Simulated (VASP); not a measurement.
# NiH2Cl (Fd-3m) in VASP: single point with PBE

Aim: the single point of NiH2Cl with PBE.

Program: VASP 6.6.1. These are calculated values, not measurements. Logs are shortened: lines on timing, memory, paths and dates and some standing lists are left out, and cuts for length are marked.

## (1) The cell of the first run

It takes space group Fd-3m (No. 227, cubic). The conventional cell has a = 7.224 Å, b = 7.224 Å, c = 7.224 Å, α = 90.00°, β = 90.00°, γ = 90.00°. Within 3.9 Å of Ni (site symmetry -43m) lie 12 H at 2.99 Å and 4 Ni at 3.13 Å and 10 Cl at 3.13 to 3.61 Å. H (site symmetry -3m) has 2 Cl at 1.56 Å within 2.1 Å. Cl (site symmetry -43m) has 4 H at 1.56 Å within 2.1 Å.

The cell was generated, and may not be a known phase.

## (2) Single point, PBE, collinear spin, ferromagnetic start

INCAR reads:

```
SYSTEM = NiH2Cl
PREC = Accurate ; ENCUT = 600
EDIFF = 1E-6 ; ISMEAR = 0
SIGMA = 0.15 ; LREAL = .FALSE.
LASPH = .TRUE. ; NELM = 200
ALGO = Normal ; ISIF = 2
LWAVE = .FALSE. ; LCHARG = .FALSE.
ISPIN = 2 ; MAGMOM = 2 2 0 0 0 0 0 0
LORBIT = 11 ; LMAXMIX = 4
GGA = PE ; NBANDS = 33
GGA_COMPAT = .FALSE.
```

KPOINTS reads:

```
regular mesh
0
G
  3 3 3
  0 0 0
```

POSCAR reads:

```
NiH2Cl
1.0
    0.0000000000      3.6118295657      3.6118295657
    3.6118295657      0.0000000000      3.6118295657
    3.6118295657      3.6118295657      0.0000000000
Ni H Cl
2 4 2
Direct
    0.5000000000      0.5000000000      0.5000000000
    0.7500000000      0.7500000000      0.7500000000
    0.1250000000      0.1250000000      0.1250000000
    0.6250000000      0.1250000000      0.1250000000
    0.1250000000      0.1250000000      0.6250000000
    0.1250000000      0.6250000000      0.1250000000
    0.0000000000      0.0000000000      0.0000000000
    0.2500000000      0.2500000000      0.2500000000
```

Potentials or basis: VASP PAW PBE potentials, release 64 (Ni, H, Cl).

Launch:

```console
$ cat potpaw_PBE.64/Ni/POTCAR potpaw_PBE.64/H/POTCAR potpaw_PBE.64/Cl/POTCAR > POTCAR
$ mpirun -np 1 vasp_std > vasp.out
```

OUTCAR:

```text
SYSTEM = NiH2Cl
   PREC = Accurate
   ENCUT = 600
   EDIFF = 1E-6
   ISMEAR = 0
   LREAL = .FALSE.
   LASPH = .TRUE.
   NELM = 200
   ISIF = 2
   ISPIN = 2
   LORBIT = 11
   GGA = PE

 ion  position               nearest neighbor table
   1  0.500  0.500  0.500-
   2  0.750  0.750  0.750-
   3  0.125  0.125  0.125-   7 1.56   8 1.56
   4  0.625  0.125  0.125-   7 1.56   8 1.56
   5  0.125  0.125  0.625-   7 1.56   8 1.56
   6  0.125  0.625  0.125-   7 1.56   8 1.56
   7  0.000  0.000  0.000-   3 1.56   4 1.56   5 1.56   6 1.56
   8  0.250  0.250  0.250-   3 1.56   4 1.56   5 1.56   6 1.56

  LATTYP: Found a face centered cubic cell.
 ALAT       =     7.2236591314

  Lattice vectors:

 A1 = (   0.0000000000,   3.6118295657,   3.6118295657)
 A2 = (   3.6118295657,   0.0000000000,   3.6118295657)
 A3 = (   3.6118295657,   3.6118295657,   0.0000000000)

Analysis of symmetry for initial positions (statically):
=====================================================================
 Subroutine PRICEL returns:
 Original cell was already a primitive cell.

 Routine SETGRP: Setting up the symmetry group for a
 face centered cubic supercell.

 Subroutine GETGRP returns: Found 48 space group operations
 (whereof 24 operations were pure point group operations)
 out of a pool of 48 trial point group operations.

The static configuration has the point symmetry T_d .
 The point group associated with its full space group is O_h .

Analysis of symmetry for dynamics (positions and initial velocities):
=====================================================================
 Subroutine PRICEL returns:
 Original cell was already a primitive cell.

 Routine SETGRP: Setting up the symmetry group for a
 face centered cubic supercell.

 Subroutine GETGRP returns: Found 48 space group operations
 (whereof 24 operations were pure point group operations)
 out of a pool of 48 trial point group operations.

The dynamic configuration has the point symmetry T_d .
 The point group associated with its full space group is O_h .

Analysis of structural, dynamic, and magnetic symmetry:
=====================================================================
 Subroutine PRICEL returns:
 Original cell was already a primitive cell.

 Routine SETGRP: Setting up the symmetry group for a
 face centered cubic supercell.

 Subroutine GETGRP returns: Found 48 space group operations
 (whereof 24 operations were pure point group operations)
 out of a pool of 48 trial point group operations.

The overall configuration has the point symmetry T_d .
 The point group associated with its full space group is O_h .

 Subroutine INISYM returns: Found 48 space group operations
 (whereof 24 operations are pure point group operations),
 and found     1 'primitive' translations

----------------------------------------------------------------------------------------

                                     Primitive cell

  volume of cell :      94.2349

  direct lattice vectors                    reciprocal lattice vectors
     0.000000000  3.611829566  3.611829566    -0.138433996  0.138433996  0.138433996
     3.611829566  0.000000000  3.611829566     0.138433996 -0.138433996  0.138433996
     3.611829566  3.611829566  0.000000000     0.138433996  0.138433996 -0.138433996

  length of vectors
     5.107898357  5.107898357  5.107898357     0.239774715  0.239774715  0.239774715

  position of ions in fractional coordinates (direct lattice)
     0.500000000  0.500000000  0.500000000
     0.750000000  0.750000000  0.750000000
     0.125000000  0.125000000  0.125000000
     0.625000000  0.125000000  0.125000000
     0.125000000  0.125000000  0.625000000
     0.125000000  0.625000000  0.125000000
     0.000000000  0.000000000  0.000000000
     0.250000000  0.250000000  0.250000000

  ion indices of the primitive-cell ions
   primitive index   ion index
                 1           1
                 2           2
                 3           3
                 4           4
                 5           5
                 6           6
                 7           7
                 8           8

----------------------------------------------------------------------------------------

 KPOINTS: regular mesh

Automatic generation of k-mesh.
 Grid dimensions read from file:
 generate k-points for:    3    3    3

 Generating k-lattice:

  Cartesian coordinates                     Fractional coordinates (reciprocal lattice)
    -0.046144665  0.046144665  0.046144665     0.333333333  0.000000000  0.000000000
     0.046144665 -0.046144665  0.046144665     0.000000000  0.333333333  0.000000000
     0.046144665  0.046144665 -0.046144665     0.000000000  0.000000000  0.333333333

  Length of vectors
     0.079924905  0.079924905  0.079924905

  Shift w.r.t. Gamma in fractional coordinates (k-lattice)
     0.000000000  0.000000000  0.000000000

 Subroutine IBZKPT returns following result:
 ===========================================

 Found      4 irreducible k-points:

 Following reciprocal coordinates:
            Coordinates               Weight
  0.000000  0.000000  0.000000      1.000000
  0.333333  0.000000  0.000000      8.000000
  0.333333  0.333333  0.000000      6.000000
 -0.333333  0.333333  0.000000     12.000000
   k-points           NKPTS =      4   k-points in BZ     NKDIM =      4   number of bands    NBANDS=     33
   number of dos      NEDOS =    301   number of ions     NIONS =      8
   total plane-waves  NPLWV =  74088
   dimension x,y,z NGX =    42 NGY =   42 NGZ =   42
   dimension x,y,z NGXF=    84 NGYF=   84 NGZF=   84
   ions per type =               2   4   2
   NGX,Y,Z   is equivalent  to a cutoff of  13.67, 13.67, 13.67 a.u.
   NGXF,Y,Z  is equivalent  to a cutoff of  27.34, 27.34, 27.34 a.u.
 SYSTEM =  NiH2Cl
   PREC   = accura    normal or accurate (medium, high low for compatibility)
   ISTART =      0    job   : 0-new  1-cont  2-samecut
   ICHARG =      2    charge: 1-file 2-atom 10-const
   ISPIN  =      2    spin polarized calculation?
   LNONCOLLINEAR =      F non collinear calculations
   LSORBIT =      F    spin-orbit coupling
   LASPH  =      T    aspherical Exc in radial PAW
   ENCUT  =  600.0 eV  44.10 Ry    6.64 a.u.  10.20 10.20 10.20*2*pi/ulx,y,z
   NELM   =    200;   NELMIN=  2; NELMDL= -5     # of ELM steps
   EDIFF  = 0.1E-05   stopping-criterion for ELM
   LREAL  =      F    real-space projection
   EDIFFG = 0.1E-04   stopping-criterion for IOM
   NSW    =      0    number of steps for IOM
   IBRION =     -1    ionic relax: 0-MD 1-quasi-New 2-CG
   NFREE  =      0    steps in history (QN), initial steepest desc. (CG)
   ISIF   =      2    stress and relaxation
   ISYM   =      2    0-nonsym 1-usesym 2-fastsym
   POTIM  = 0.5000    time-step for ionic-motion
   TEBEG  =    0.0;   TEEND  =   0.0 temperature during run
   PSTRESS=    0.0 pullay stress
   NELECT =      38.0000    total number of electrons
   NUPDOWN=      -1.0000    fix difference up-down
   EMIN   =  10.00;   EMAX   =-10.00  energy-range for DOS
   EFERMI =   0.00;   METHOD = LEGACY
   ISMEAR =     0;   SIGMA  =   0.15  broadening in eV -4-tet -1-fermi 0-gaus
   EFERMI_NEDOS =   21; number of points for ismear=-14 and -15
   IALGO  =     38    algorithm
   IMIX   =      4    mixing-type and parameters
     AMIX     =   0.40;   BMIX     =  1.00
     AMIX_MAG =   1.60;   BMIX_MAG =  1.00
  volume/ion in A,a.u.               =      11.78        79.49
  Fermi-wavevector in a.u.,A,eV,Ry     =   1.209480  2.285586 19.903180  1.462842
  Thomas-Fermi vector in A             =   2.345056
   LORBIT       =     11    0 simple, 1 ext, 2 COOP (PROOUT), +10 PAW based schemes
   GGA     = PE    functional components
   LHFCALC =     F    Hartree Fock is set to
   AEXX    =    0.0000 exact exchange contribution
   IVDW    =     0    specifies the selected vdW correction
   LEPSILON=     F    determine dielectric tensor
   LRPA    =     F    only Hartree local field effects (RPA)
 spin polarized calculation
 Gauss-broadening in eV      SIGMA  =   0.15
  energy-cutoff  :      600.00
  volume of cell :       94.23
 maximum number of plane-waves:      3150
 NGX is ok and might be reduce to    42
   NGX = 21   NGY = 21   NGZ = 21

 number of electron      37.9999985 magnetization       1.6447500

 Free energy of the ion-electron system (eV)
  ---------------------------------------------------
  ext. energy  EPLUGINS =         0.00000000
  ---------------------------------------------------
  free energy    TOTEN  =       -17.46217547 eV

  energy without entropy =      -17.36211115  energy(sigma->0) =      -17.41214331

 E-fermi :   4.9200     XC(G=0):  -9.8450

 val. band max:        4.9025733408   @ k =   0.3333   0.0000   0.0000
 cond. band min:       4.9304987984   @ k =  -0.3333   0.3333   0.0000
 fundamental gap:      0.0279254576
 Fermi energy:         4.9200476290

 spin component 1

 k-point     1 :       0.0000    0.0000    0.0000
  band No.  band energies     occupation
      1     -16.3673      1.00000
      2     -14.1886      1.00000
      3      -6.3871      1.00000
      4      -6.3871      1.00000
      5      -6.3871      1.00000
      6      -2.3483      1.00000
[... 23 lines left out ...]
     30      10.5305      0.00000
     31      10.5305      0.00000

 k-point     2 :       0.3333    0.0000    0.0000
  band No.  band energies     occupation
      1     -16.0717      1.00000
      2     -14.6689      1.00000
      3      -6.4840      1.00000
      4      -6.4840      1.00000
      5      -5.8525      1.00000
      6      -2.7402      1.00000
[... 23 lines left out ...]
     30      13.2795      0.00000
     31      13.2795      0.00000

 k-point     3 :       0.3333    0.3333    0.0000
  band No.  band energies     occupation
      1     -15.9260      1.00000
      2     -14.8712      1.00000
      3      -6.5897      1.00000
      4      -6.5897      1.00000
      5      -5.2801      1.00000
      6      -3.4517      1.00000
[... 23 lines left out ...]
     30      12.9646      0.00000
     31      13.7894      0.00000

 k-point     4 :      -0.3333    0.3333    0.0000
  band No.  band energies     occupation
      1     -15.6864      1.00000
      2     -15.1655      1.00000
      3      -6.7204      1.00000
      4      -6.5817      1.00000
      5      -4.8679      1.00000
      6      -3.6185      1.00000
[... 23 lines left out ...]
     30      13.0340      0.00000
     31      13.3460      0.00000
 Fermi energy:         4.9200476290

 spin component 2

 k-point     1 :       0.0000    0.0000    0.0000
  band No.  band energies     occupation
      1     -16.3709      1.00000
      2     -14.1977      1.00000
      3      -6.3794      1.00000
      4      -6.3794      1.00000
      5      -6.3794      1.00000
      6      -2.3450      1.00000
[... 23 lines left out ...]
     30      10.6342      0.00000
     31      10.6342      0.00000

 k-point     2 :       0.3333    0.0000    0.0000
  band No.  band energies     occupation
      1     -16.0759      1.00000
      2     -14.6764      1.00000
      3      -6.4762      1.00000
      4      -6.4762      1.00000
      5      -5.8460      1.00000
      6      -2.7376      1.00000
[... 23 lines left out ...]
     30      13.3703      0.00000
     31      13.3703      0.00000

 k-point     3 :       0.3333    0.3333    0.0000
  band No.  band energies     occupation
      1     -15.9305      1.00000
      2     -14.8781      1.00000
      3      -6.5822      1.00000
      4      -6.5822      1.00000
      5      -5.2750      1.00000
      6      -3.4453      1.00000
[... 23 lines left out ...]
     30      12.9755      0.00000
     31      13.9410      0.00000

 k-point     4 :      -0.3333    0.3333    0.0000
  band No.  band energies     occupation
      1     -15.6914      1.00000
      2     -15.1717      1.00000
      3      -6.7119      1.00000
      4      -6.5741      1.00000
      5      -4.8640      1.00000
      6      -3.6172      1.00000
[... 23 lines left out ...]
     30      13.1856      0.00000
     31      13.3947      0.00000
 [bands above 31 left out]

------------------------ aborting loop because EDIFF is reached ----------------------------------------

  FORCE on cell =-STRESS in cart. coord.  units (eV):
  Direction    XX          YY          ZZ          XY          YZ          ZX
  --------------------------------------------------------------------------------------
  -------------------------------------------------------------------------------------
  Total        0.1255547      0.1255547      0.1255547     -0.0000000     -0.0000000     -0.0000000
  in kB        2.1346760      2.1346760      2.1346760     -0.0000000     -0.0000000     -0.0000000
  external PRESSURE =       2.1346760 kB  Pullay stress =       0.0000000 kB

 VOLUME and BASIS-vectors are now :
 -----------------------------------------------------------------------------
  energy-cutoff  :      600.00
  volume of cell :       94.23
      direct lattice vectors                 reciprocal lattice vectors
     0.000000000  3.611829566  3.611829566    -0.138433996  0.138433996  0.138433996
     3.611829566  0.000000000  3.611829566     0.138433996 -0.138433996  0.138433996
     3.611829566  3.611829566  0.000000000     0.138433996  0.138433996 -0.138433996

 POSITION                                       TOTAL-FORCE (eV/Angst)
 -----------------------------------------------------------------------------------
      3.61183      3.61183      3.61183         0.000000      0.000000      0.000000
      5.41774      5.41774      5.41774        -0.000000     -0.000000     -0.000000
      0.90296      0.90296      0.90296         0.000000      0.000000     -0.000000
      0.90296      2.70887      2.70887         0.000000      0.000000     -0.000000
      2.70887      2.70887      0.90296         0.000000      0.000000     -0.000000
      2.70887      0.90296      2.70887         0.000000      0.000000     -0.000000
      0.00000      0.00000      0.00000         0.000000      0.000000      0.000000
      1.80591      1.80591      1.80591        -0.000000     -0.000000     -0.000000
 -----------------------------------------------------------------------------------
    total drift:                               -0.000000     -0.000000      0.000000

  FREE ENERGIE OF THE ION-ELECTRON SYSTEM (eV)
  ---------------------------------------------------
  free  energy   TOTEN  =       -17.4621754698 eV

  energy  without entropy=      -17.3621111539  energy(sigma->0) =      -17.41214331

 total charge

# of ion       s       p       d       tot
------------------------------------------
    1        0.453   0.093   8.344   8.890
    2        0.453   0.093   8.344   8.890
    3        0.436   0.048   0.000   0.484
    4        0.436   0.048   0.000   0.484
    5        0.436   0.048   0.000   0.484
    6        0.436   0.048   0.000   0.484
    7        1.629   3.412   0.000   5.041
    8        1.629   3.412   0.000   5.041
--------------------------------------------------
tot          5.907   7.205  16.687  29.800

 magnetization (x)

# of ion       s       p       d       tot
------------------------------------------
    1        0.037   0.003   0.751   0.791
    2        0.037   0.003   0.751   0.791
    3        0.002   0.000   0.000   0.003
    4        0.002   0.000   0.000   0.003
    5        0.002   0.000   0.000   0.003
    6        0.002   0.000   0.000   0.003
    7       -0.003  -0.004   0.000  -0.008
    8       -0.003  -0.004   0.000  -0.008
--------------------------------------------------
tot          0.076  -0.001   1.502   1.577
```

Wall time 79 s (1 thread of Intel Xeon 8481C, shared host); peak memory 0.33 GiB.

Results:

```yaml
Free_energy: -17.4622 eV
Pressure: 0.2 GPa
Net_moment: 1.64 μB per cell
Site_moments: Ni +0.79; H +0.00; Cl -0.01 μB
Valence_electrons_inside_the_program's_atomic_spheres: Ni 8.89; H 0.48; Cl 5.04
```

Caveat: the k points lie up to 0.50 Å⁻¹ apart.
